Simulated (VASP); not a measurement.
# Bi2Se3 in VASP: single point with PBE+D4

Aim: the single point of Bi2Se3 with PBE+D4.

Everything below comes from runs of VASP 6.6.1. Logs are shortened: lines on timing, memory, paths and dates and some standing lists are left out, and cuts for length are marked.

## Step 1: The cell of the first run

The cell holds a slab with vacuum, 5 atoms: a = 4.180 Å, b = 4.180 Å, c = 28.680 Å, α = 90.00°, β = 90.00°, γ = 120.00°.

## Step 2: Single point, PBE+D4

The input, INCAR:

```
SYSTEM = Bi2Se3
  PREC = Accurate
  ENCUT = 400
  EDIFF = 1E-6
  ISMEAR = 0
  SIGMA = 0.04
  LREAL = .FALSE.
  LASPH = .TRUE.
  NELM = 120
  ALGO = Normal
  ISIF = 2
  LWAVE = .FALSE.
  LCHARG = .FALSE.
  LDIPOL = .TRUE.
  IDIPOL = 3
  DIPOL = 0.5 0.5 0.613
  GGA = PE
  IVDW = 13
  NBANDS = 32
  GGA_COMPAT = .FALSE.
  NELMDL = -8
```

The input, KPOINTS:

```
regular mesh
0
G
  12 12 1
  0 0 0
```

The input, POSCAR:

```
Bi2Se3
1.0
    4.1798608472      0.0000000000      0.0000000000
   -2.0899304236      3.6198656779      0.0000000000
    0.0000000000      0.0000000000     28.6800000000
Se Bi
3 2
Direct
    0.0000000000      0.0000000000      0.4929879213
    0.6666666667      0.3333333333      0.6133997673
    0.3333333333      0.6666666667      0.7339766347
    0.3333333333      0.6666666667      0.5469524594
    0.0000000000      0.0000000000      0.6799750125
```

Potentials or basis: VASP PAW PBE potentials, release 64 (Se, Bi_d).

Command:

```console
cat potpaw_PBE.64/Se/POTCAR potpaw_PBE.64/Bi_d/POTCAR > POTCAR
mpirun -np 1 vasp_std > vasp.out
```

OUTCAR:

```text
SYSTEM = Bi2Se3
   PREC = Accurate
   ENCUT = 400
   EDIFF = 1E-6
   ISMEAR = 0
   LREAL = .FALSE.
   LASPH = .TRUE.
   NELM = 120
   ISIF = 2
   GGA = PE
   IVDW = 13
   NELMDL = -8

 ion  position               nearest neighbor table
   1  0.000  0.000  0.493-   4 2.87   4 2.87   4 2.87
   2  0.667  0.333  0.613-   4 3.07   4 3.07   4 3.07   5 3.08   5 3.08   5 3.08
   3  0.333  0.667  0.734-   5 2.87   5 2.87   5 2.87
   4  0.333  0.667  0.547-   1 2.87   1 2.87   1 2.87   2 3.07   2 3.07   2 3.07
   5  0.000  0.000  0.680-   3 2.87   3 2.87   3 2.87   2 3.08   2 3.08   2 3.08

  LATTYP: Found a hexagonal cell.
 ALAT       =     4.1798608472
 C/A-ratio  =     6.8614724385

  Lattice vectors:

 A1 = (   4.1798608472,   0.0000000000,   0.0000000000)
 A2 = (  -2.0899304236,   3.6198656779,   0.0000000000)
 A3 = (   0.0000000000,   0.0000000000,  28.6800000000)

Analysis of symmetry for initial positions (statically):
=====================================================================
 Subroutine PRICEL returns:
 Original cell was already a primitive cell.

 Routine SETGRP: Setting up the symmetry group for a
 hexagonal supercell.

 Subroutine GETGRP returns: Found  6 space group operations
 (whereof  6 operations were pure point group operations)
 out of a pool of 24 trial point group operations.

The static configuration has the point symmetry C_3v.

Analysis of symmetry for dynamics (positions and initial velocities):
=====================================================================
 Subroutine PRICEL returns:
 Original cell was already a primitive cell.

 Routine SETGRP: Setting up the symmetry group for a
 hexagonal supercell.

 Subroutine GETGRP returns: Found  6 space group operations
 (whereof  6 operations were pure point group operations)
 out of a pool of 24 trial point group operations.

The dynamic configuration has the point symmetry C_3v.

 Subroutine INISYM returns: Found  6 space group operations
 (whereof  6 operations are pure point group operations),
 and found     1 'primitive' translations

----------------------------------------------------------------------------------------

                                     Primitive cell

  volume of cell :     433.9437

  direct lattice vectors                    reciprocal lattice vectors
     4.179860847  0.000000000  0.000000000     0.239242414  0.138126672  0.000000000
    -2.089930424  3.619865678  0.000000000     0.000000000  0.276253344  0.000000000
     0.000000000  0.000000000 28.680000000     0.000000000  0.000000000  0.034867503

  length of vectors
[... 92 lines left out ...]
   PSTRESS=    0.0 pullay stress
   NELECT =      48.0000    total number of electrons
   NUPDOWN=      -1.0000    fix difference up-down
   EMIN   =  10.00;   EMAX   =-10.00  energy-range for DOS
   EFERMI =   0.00;   METHOD = LEGACY
   ISMEAR =     0;   SIGMA  =   0.04  broadening in eV -4-tet -1-fermi 0-gaus
   EFERMI_NEDOS =   21; number of points for ismear=-14 and -15
   IALGO  =     38    algorithm
   IMIX   =      4    mixing-type and parameters
     AMIX     =   0.40;   BMIX     =  1.00
     AMIX_MAG =   1.60;   BMIX_MAG =  1.00
  volume/ion in A,a.u.               =      86.79       585.68
  Fermi-wavevector in a.u.,A,eV,Ry     =   0.785858  1.485056  8.402589  0.617573
  Thomas-Fermi vector in A             =   1.890279
   LORBIT       =      0    0 simple, 1 ext, 2 COOP (PROOUT), +10 PAW based schemes
   GGA     = PE    functional components
   LHFCALC =     F    Hartree Fock is set to
   AEXX    =    0.0000 exact exchange contribution
   IVDW    =    13    specifies the selected vdW correction
   LEPSILON=     F    determine dielectric tensor
   LRPA    =     F    only Hartree local field effects (RPA)
 non-spin polarized calculation
 Gauss-broadening in eV      SIGMA  =   0.04
  energy-cutoff  :      400.00
  volume of cell :      433.94
 maximum number of plane-waves:      7929
 NGX is ok and might be reduce to    28
   NGX = 13   NGY = 13   NGZ = 93

 number of electron      47.9999995 magnetization

 dipolmoment           0.000000      0.000000     -0.000405 electrons x Angstroem

 Free energy of the ion-electron system (eV)
  ---------------------------------------------------
  ext. energy  EPLUGINS =         0.00000000
  ---------------------------------------------------
  free energy    TOTEN  =       -20.21063232 eV

  energy without entropy =      -20.21063232  energy(sigma->0) =      -20.21063232

 E-fermi :  -2.4362     XC(G=0):  -3.5255

 val. band max:       -2.6172384567   @ k =   0.1667   0.0833   0.0000
 cond. band min:      -1.8203348462   @ k =   0.0000   0.0000   0.0000
 fundamental gap:      0.7969036105
 Fermi energy:        -2.4362467997

 k-point     1 :       0.0000    0.0000    0.0000
  band No.  band energies     occupation
      1     -25.1645      2.00000
      2     -25.1645      2.00000
      3     -25.1603      2.00000
      4     -25.1597      2.00000
      5     -25.1597      2.00000
      6     -25.1555      2.00000
[... 654 lines left out ...]
     31       4.5928      0.00000
     32       4.5928      0.00000

------------------------ aborting loop because EDIFF is reached ----------------------------------------

 vacuum level on the upper side and lower side of the slab       (xc-potential included)        -0.173        -0.169

  DFT-D4 for vdW energy calculation

  Edisp (eV):   -1.77465

  FORCE on cell =-STRESS in cart. coord.  units (eV):
  Direction    XX          YY          ZZ          XY          YZ          ZX
  --------------------------------------------------------------------------------------
  -------------------------------------------------------------------------------------
  Total      -1.08739    -1.08739     0.05041     0.00000     0.00000     0.00000
  in kB      -4.01477    -4.01477     0.18613     0.00000     0.00000     0.00000
  external pressure =       -2.61 kB  Pullay stress =        0.00 kB

 VOLUME and BASIS-vectors are now :
 -----------------------------------------------------------------------------
  energy-cutoff  :      400.00
  volume of cell :      433.94
      direct lattice vectors                 reciprocal lattice vectors
     4.179860847  0.000000000  0.000000000     0.239242414  0.138126672  0.000000000
    -2.089930424  3.619865678  0.000000000     0.000000000  0.276253344  0.000000000
     0.000000000  0.000000000 28.680000000     0.000000000  0.000000000  0.034867503

 POSITION                                       TOTAL-FORCE (eV/Angst)
 -----------------------------------------------------------------------------------
      0.00000      0.00000     14.13889        -0.000000      0.000000     -0.020965
      2.08993      1.20662     17.59231         0.000000      0.000000      0.012641
     -0.00000      2.41324     21.05045        -0.000000     -0.000000      0.013233
     -0.00000      2.41324     15.68660         0.000000     -0.000000     -0.002028
      0.00000      0.00000     19.50168         0.000000      0.000000     -0.002882
 -----------------------------------------------------------------------------------
    total drift:                               -0.000000      0.000000     -0.000431

  FREE ENERGIE OF THE ION-ELECTRON SYSTEM (eV)
  ---------------------------------------------------
  free  energy   TOTEN  =       -21.9852845836 eV

  energy  without entropy=      -21.9852845836  energy(sigma->0) =      -21.98528458

 vacuum level on the upper side and lower side of the slab         3.243         3.247
```

OSZICAR:

```text
N       E                     dE             d eps       ncg     rms          rms(c)
DAV:   1     0.350277462879E+03    0.35028E+03   -0.18473E+04  1568   0.982E+02
DAV:   2     0.167649616886E+02   -0.33351E+03   -0.32505E+03  1568   0.269E+02
DAV:   3    -0.197159033817E+02   -0.36481E+02   -0.35901E+02  1536   0.104E+02
DAV:   4    -0.210302162071E+02   -0.13143E+01   -0.13083E+01  1472   0.232E+01
[... 15 lines left out ...]
DAV:  20    -0.202106185004E+02   -0.11988E-04   -0.41693E-07   888   0.328E-03    0.438E-04
DAV:  21    -0.202106259073E+02   -0.74068E-05   -0.20221E-07   952   0.296E-03    0.281E-04
DAV:  22    -0.202106301168E+02   -0.42095E-05   -0.15396E-07   928   0.158E-03    0.208E-04
DAV:  23    -0.202106316840E+02   -0.15672E-05   -0.64048E-08   960   0.111E-03    0.148E-04
DAV:  24    -0.202106323208E+02   -0.63686E-06   -0.20366E-08   992   0.101E-03
   1 F= -.21985285E+02 E0= -.21985285E+02  d E =-.241542E-11
```

It took 4.2 min on 1 thread of Intel Xeon (Emerald Rapids), shared host; peak memory 0.47 GiB.

What came out:

| Quantity | Value |
| --- | --- |
| Free energy | -21.9853 eV |
| Largest force | 0.021 eV/Å |
| Band gap on the k mesh | 0.80 eV (least direct gap 1.22 eV) |
| Dispersion energy per atom | -0.355 eV |

Forces on the atoms (eV/Å):
```
Se   0.000  0.000 -0.021
Se   0.000  0.000  0.013
Se   0.000  0.000  0.013
Bi   0.000  0.000 -0.002
Bi   0.000  0.000 -0.003
```

Caveat: spin-orbit coupling is left out, which moves the levels of the heavy elements.
